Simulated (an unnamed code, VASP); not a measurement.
# Two plane-wave programs on CdTe

```
CELL_PARAMETERS angstrom
0.00000 3.37835 3.13957
3.37835 0.00000 3.13957
3.37835 3.37835 0.00000
ATOMIC_POSITIONS crystal
Cd 0.00000 0.00000 0.00000
Te 0.25000 0.25000 0.25000
```

Change from the starting cell: epitaxial_xy strain +3.0%.

Alike in both runs: task single point; functional r2SCAN; k mesh 6 × 6 × 6; occupations fermi-dirac, width 0.02 eV; non-collinear spin, spin-orbit coupling.

|  | VASP | unnamed code |
| --- | --- | --- |
| version | VASP 6.6.1 | unnamed code |
| potentials or method | VASP PAW PBE potentials, release 64 (Cd, Te) | plane waves, PAW |
| plane-wave cutoff (eV) | 520 | 500 |
| valence electrons in the cell | 18 | 36 |

VASP gave:

```
pressure (GPa)                                                : -0.6
traceless stress, the component that is largest in VASP (GPa) : 0.73
```

Task: What did the unnamed code give for the same quantities?

Result: Pressure (GPa): -0.7; traceless stress, the component that is largest in VASP (GPa): 0.73.

VASP's potentials were made for PBE, not for r2SCAN. VASP's potentials hold 18 valence electrons a cell and the unnamed code's 36, so a difference there can come from the potentials and not from the codes.

Cost of the runs:

- unnamed code: 12 s of wall time on 1 NVIDIA H100 GPU, with 2 threads of an AMD EPYC 7R13 (Zen 3).

Each time is that of a single run on a shared host, so it is rough. A run may also have computed things that aren't shown. The unnamed code was a development build.
